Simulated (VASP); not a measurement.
# TiB2 (P6/mmm) in VASP: single point with PBE

Aim: the single point of TiB2 with PBE.

Everything below comes from runs of VASP 6.6.1. Logs are shortened: lines on timing, memory, paths and dates and some standing lists are left out, and cuts for length are marked.

### 1 The cell of the first run

The structure is hexagonal, space group P6/mmm (No. 191). The conventional cell has a = 3.032 Å, b = 3.032 Å, c = 3.224 Å, α = 90.00°, β = 90.00°, γ = 120.00°. Within 3.1 Å of Ti (site symmetry 6/mmm) lie 12 B at 2.38 Å and 6 Ti at 3.03 Å. Within 2.4 Å of B (site symmetry -6m2) lie 3 B at 1.75 Å and 6 Ti at 2.38 Å.

### 2 Single point, PBE

INCAR reads:

```
SYSTEM = TiB2
PREC     = Accurate       ! precision mode
ENCUT    = 500            ! plane-wave cutoff, eV
EDIFF    = 1E-6           ! SCF threshold, eV
ISMEAR   = 0              ! smearing method
SIGMA    = 0.1            ! smearing width, eV
LREAL    = .FALSE.        ! projectors in reciprocal space
LASPH    = .TRUE.         ! aspherical terms in the spheres
NELM     = 120            ! most SCF steps
ALGO     = Normal         ! electronic algorithm
ISIF     = 2              ! what is computed and relaxed
LWAVE    = .FALSE.        ! write WAVECAR
LCHARG   = .FALSE.        ! write CHGCAR
GGA      = PE             ! functional
NBANDS   = 16             ! bands
GGA_COMPAT= .FALSE.
```

KPOINTS reads:

```
regular mesh
0
G
  18 18 14
  0 0 0
```

POSCAR reads:

```
TiB2
1.0
    3.0317442619      0.0000000000      0.0000000000
   -1.5158721310      2.6255675486      0.0000000000
    0.0000000000      0.0000000000      3.2243592770
Ti B
1 2
Direct
    0.0000000000      0.0000000000      0.0000000000
    0.3333333333      0.6666666667      0.5000000000
    0.6666666667      0.3333333333      0.5000000000
```

Potentials or basis: VASP PAW PBE potentials, release 64 (Ti_sv, B).

Launch:

```sh
cat potpaw_PBE.64/Ti_sv/POTCAR potpaw_PBE.64/B/POTCAR > POTCAR
mpirun -np 1 vasp_std > vasp.out
```

OUTCAR:

```text
SYSTEM = TiB2
   PREC = Accurate
   ENCUT = 500
   EDIFF = 1E-6
   ISMEAR = 0
   LREAL = .FALSE.
   LASPH = .TRUE.
   NELM = 120
   ISIF = 2
   GGA = PE

 ion  position               nearest neighbor table
   1  0.000  0.000  0.000-   2 2.38   3 2.38   2 2.38   3 2.38   3 2.38   3 2.38   2 2.38   2 2.38
                             3 2.38   3 2.38   2 2.38   2 2.38
   2  0.333  0.667  0.500-   3 1.75   3 1.75   3 1.75   1 2.38   1 2.38   1 2.38   1 2.38   1 2.38
                             1 2.38
   3  0.667  0.333  0.500-   2 1.75   2 1.75   2 1.75   1 2.38   1 2.38   1 2.38   1 2.38   1 2.38
                             1 2.38

  LATTYP: Found a hexagonal cell.
 ALAT       =     3.0317442619
 C/A-ratio  =     1.0635327384

  Lattice vectors:

 A1 = (   3.0317442619,   0.0000000000,   0.0000000000)
 A2 = (  -1.5158721310,   2.6255675486,   0.0000000000)
 A3 = (   0.0000000000,   0.0000000000,   3.2243592770)

Analysis of symmetry for initial positions (statically):
=====================================================================
 Subroutine PRICEL returns:
 Original cell was already a primitive cell.

 Routine SETGRP: Setting up the symmetry group for a
 hexagonal supercell.

 Subroutine GETGRP returns: Found 24 space group operations
 (whereof 24 operations were pure point group operations)
 out of a pool of 24 trial point group operations.

The static configuration has the point symmetry D_6h.

Analysis of symmetry for dynamics (positions and initial velocities):
=====================================================================
 Subroutine PRICEL returns:
 Original cell was already a primitive cell.

 Routine SETGRP: Setting up the symmetry group for a
 hexagonal supercell.

 Subroutine GETGRP returns: Found 24 space group operations
 (whereof 24 operations were pure point group operations)
 out of a pool of 24 trial point group operations.

The dynamic configuration has the point symmetry D_6h.

 Subroutine INISYM returns: Found 24 space group operations
 (whereof 24 operations are pure point group operations),
 and found     1 'primitive' translations

----------------------------------------------------------------------------------------

                                     Primitive cell

  volume of cell :      25.6661

  direct lattice vectors                    reciprocal lattice vectors
     3.031744262  0.000000000  0.000000000     0.329843124  0.190435017  0.000000000
    -1.515872131  2.625567549  0.000000000     0.000000000  0.380870033  0.000000000
     0.000000000  0.000000000  3.224359277     0.000000000  0.000000000  0.310139136

  length of vectors
     3.031744262  3.031744262  3.224359277     0.380870033  0.380870033  0.310139136

  position of ions in fractional coordinates (direct lattice)
     0.000000000  0.000000000  0.000000000
     0.333333333  0.666666667  0.500000000
     0.666666667  0.333333333  0.500000000

  ion indices of the primitive-cell ions
   primitive index   ion index
                 1           1
                 2           2
                 3           3

----------------------------------------------------------------------------------------

 KPOINTS: regular mesh

Automatic generation of k-mesh.
 Grid dimensions read from file:
 generate k-points for:   18   18   14

 Generating k-lattice:

  Cartesian coordinates                     Fractional coordinates (reciprocal lattice)
     0.018324618  0.010579723  0.000000000     0.055555556  0.000000000  0.000000000
     0.000000000  0.021159446  0.000000000     0.000000000  0.055555556  0.000000000
     0.000000000  0.000000000  0.022152795     0.000000000  0.000000000  0.071428571

  Length of vectors
     0.021159446  0.021159446  0.022152795

  Shift w.r.t. Gamma in fractional coordinates (k-lattice)
     0.000000000  0.000000000  0.000000000

 Subroutine IBZKPT returns following result:
 ===========================================

 Found    296 irreducible k-points:

 Following reciprocal coordinates:
            Coordinates               Weight
  0.000000  0.000000  0.000000      1.000000
  0.055556 -0.000000  0.000000      6.000000
  0.111111 -0.000000  0.000000      6.000000
  0.166667  0.000000  0.000000      6.000000
  0.222222  0.000000  0.000000      6.000000
  0.277778  0.000000  0.000000      6.000000
[... 16 lines left out ...]
  0.333333  0.111111  0.000000     12.000000
  0.388889  0.111111  0.000000     12.000000
 [... further k-points ...]
   k-points           NKPTS =    296   k-points in BZ     NKDIM =    296   number of bands    NBANDS=     16
   number of dos      NEDOS =    301   number of ions     NIONS =      3
   total plane-waves  NPLWV =  13824
   dimension x,y,z NGX =    24 NGY =   24 NGZ =   24
   dimension x,y,z NGXF=    48 NGYF=   48 NGZF=   48
   ions per type =               1   2
   NGX,Y,Z   is equivalent  to a cutoff of  13.16, 13.16, 12.37 a.u.
   NGXF,Y,Z  is equivalent  to a cutoff of  26.32, 26.32, 24.75 a.u.
 SYSTEM =  TiB2
   PREC   = accura    normal or accurate (medium, high low for compatibility)
   ISTART =      0    job   : 0-new  1-cont  2-samecut
   ICHARG =      2    charge: 1-file 2-atom 10-const
   ISPIN  =      1    spin polarized calculation?
   LNONCOLLINEAR =      F non collinear calculations
   LSORBIT =      F    spin-orbit coupling
   LASPH  =      T    aspherical Exc in radial PAW
   ENCUT  =  500.0 eV  36.75 Ry    6.06 a.u.   5.53  5.53  5.88*2*pi/ulx,y,z
   NELM   =    120;   NELMIN=  2; NELMDL= -5     # of ELM steps
   EDIFF  = 0.1E-05   stopping-criterion for ELM
   LREAL  =      F    real-space projection
   EDIFFG = 0.1E-04   stopping-criterion for IOM
   NSW    =      0    number of steps for IOM
   IBRION =     -1    ionic relax: 0-MD 1-quasi-New 2-CG
   NFREE  =      0    steps in history (QN), initial steepest desc. (CG)
   ISIF   =      2    stress and relaxation
   ISYM   =      2    0-nonsym 1-usesym 2-fastsym
   POTIM  = 0.5000    time-step for ionic-motion
   TEBEG  =    0.0;   TEEND  =   0.0 temperature during run
   PSTRESS=    0.0 pullay stress
   NELECT =      18.0000    total number of electrons
   NUPDOWN=      -1.0000    fix difference up-down
   EMIN   =  10.00;   EMAX   =-10.00  energy-range for DOS
   EFERMI =   0.00;   METHOD = LEGACY
   ISMEAR =     0;   SIGMA  =   0.10  broadening in eV -4-tet -1-fermi 0-gaus
   EFERMI_NEDOS =   21; number of points for ismear=-14 and -15
   IALGO  =     38    algorithm
   IMIX   =      4    mixing-type and parameters
     AMIX     =   0.40;   BMIX     =  1.00
     AMIX_MAG =   1.60;   BMIX_MAG =  1.00
  volume/ion in A,a.u.               =       8.56        57.73
  Fermi-wavevector in a.u.,A,eV,Ry     =   1.454496  2.748599 28.783932  2.115559
  Thomas-Fermi vector in A             =   2.571640
   LORBIT       =      0    0 simple, 1 ext, 2 COOP (PROOUT), +10 PAW based schemes
   GGA     = PE    functional components
   LHFCALC =     F    Hartree Fock is set to
   AEXX    =    0.0000 exact exchange contribution
   IVDW    =     0    specifies the selected vdW correction
   LEPSILON=     F    determine dielectric tensor
   LRPA    =     F    only Hartree local field effects (RPA)
 non-spin polarized calculation
 Gauss-broadening in eV      SIGMA  =   0.10
  energy-cutoff  :      500.00
  volume of cell :       25.67
 maximum number of plane-waves:       678
 NGX is ok and might be reduce to    24

 number of electron      18.0000001 magnetization

 Free energy of the ion-electron system (eV)
  ---------------------------------------------------
  ext. energy  EPLUGINS =         0.00000000
  ---------------------------------------------------
  free energy    TOTEN  =       -24.43026292 eV

  energy without entropy =      -24.42852766  energy(sigma->0) =      -24.42939529

 E-fermi :  10.0415     XC(G=0): -12.7671

 val. band max:       10.0286967707   @ k =   0.0556   0.0556   0.5000
 cond. band min:      10.0519371930   @ k =   0.0556   0.0556   0.2857
 fundamental gap:      0.0232404223
 Fermi energy:        10.0414892342

 k-point     1 :       0.0000    0.0000    0.0000
  band No.  band energies     occupation
      1     -46.9595      2.00000
      2     -23.3108      2.00000
      3     -22.9976      2.00000
      4     -22.9976      2.00000
      5      -3.5087      2.00000
      6       7.3809      2.00000
[... 8 lines left out ...]
     15      15.7432      0.00000
     16      16.8779      0.00000

 k-point     2 :       0.0556   -0.0000    0.0000
  band No.  band energies     occupation
      1     -46.9579      2.00000
      2     -23.3087      2.00000
      3     -23.0100      2.00000
      4     -23.0004      2.00000
      5      -3.4492      2.00000
      6       7.2062      2.00000
[... 8 lines left out ...]
     15      16.1367      0.00000
     16      17.0643      0.00000

 k-point     3 :       0.1111   -0.0000    0.0000
  band No.  band energies     occupation
      1     -46.9532      2.00000
      2     -23.3028      2.00000
      3     -23.0458      2.00000
      4     -23.0085      2.00000
      5      -3.2722      2.00000
      6       6.7184      2.00000
[... 8 lines left out ...]
     15      17.0335      0.00000
     16      17.6387      0.00000

 k-point     4 :       0.1667    0.0000    0.0000
  band No.  band energies     occupation
      1     -46.9461      2.00000
      2     -23.2937      2.00000
      3     -23.1002      2.00000
      4     -23.0209      2.00000
      5      -2.9822      2.00000
      6       6.0099      2.00000
[... 8 lines left out ...]
     15      18.1739      0.00000
     16      18.2182      0.00000
[... 324 lines left out ...]
 k-point    22 :       0.2778    0.1111    0.0000
  band No.  band energies     occupation
      1     -46.9168      2.00000
      2     -23.2988      2.00000
      3     -23.2565      2.00000
      4     -23.0909      2.00000
      5      -1.3484      2.00000
      6       3.4190      2.00000
[... 8 lines left out ...]
     15      17.8732      0.00000
     16      19.1293      0.00000

 k-point    23 :       0.3333    0.1111    0.0000
  band No.  band energies     occupation
      1     -46.9100      2.00000
      2     -23.3439      2.00000
      3     -23.2479      2.00000
      4     -23.1067      2.00000
      5      -0.6887      2.00000
      6       2.5387      2.00000
[... 8 lines left out ...]
     15      17.8989      0.00000
     16      18.9842      0.00000

 k-point    24 :       0.3889    0.1111    0.0000
  band No.  band energies     occupation
      1     -46.9056      2.00000
      2     -23.3731      2.00000
      3     -23.2423      2.00000
      4     -23.1169      2.00000
      5       0.0412      2.00000
      6       1.6693      2.00000
[... 8 lines left out ...]
     15      17.9195      0.00000
     16      18.8350      0.00000

 [... further k-points ...]
[... 5 lines left out ...]
  --------------------------------------------------------------------------------------
  -------------------------------------------------------------------------------------
  Total        0.0378100      0.0378100      0.0397853     -0.0000000      0.0000000     -0.0000000
  in kB        2.3602482      2.3602482      2.4835543     -0.0000000      0.0000000     -0.0000000
  external PRESSURE =       2.4013503 kB  Pullay stress =       0.0000000 kB

 VOLUME and BASIS-vectors are now :
 -----------------------------------------------------------------------------
  energy-cutoff  :      500.00
  volume of cell :       25.67
      direct lattice vectors                 reciprocal lattice vectors
     3.031744262  0.000000000  0.000000000     0.329843124  0.190435017  0.000000000
    -1.515872131  2.625567549  0.000000000     0.000000000  0.380870033  0.000000000
     0.000000000  0.000000000  3.224359277     0.000000000  0.000000000  0.310139136

 POSITION                                       TOTAL-FORCE (eV/Angst)
 -----------------------------------------------------------------------------------
      0.00000      0.00000      0.00000        -0.000000      0.000000      0.000000
     -0.00000      1.75038      1.61218        -0.000000      0.000000     -0.000000
      1.51587      0.87519      1.61218         0.000000      0.000000      0.000000
 -----------------------------------------------------------------------------------
    total drift:                               -0.000000      0.000000      0.000000

  FREE ENERGIE OF THE ION-ELECTRON SYSTEM (eV)
  ---------------------------------------------------
  free  energy   TOTEN  =       -24.4302629177 eV

  energy  without entropy=      -24.4285276588  energy(sigma->0) =      -24.42939529
```

Run time: 70 s. Hardware: 1 thread of Intel Xeon 8481C, shared host; peak memory 0.23 GiB.

What came out:

```yaml
Free_energy: -24.4303 eV
Pressure: 0.2 GPa
Band_gap_on_the_k_mesh: zero (bands 9 and 10 overlap by 0.60 eV)
```

The gap in the log of VASP goes by the Fermi energy; the results here count the filled bands.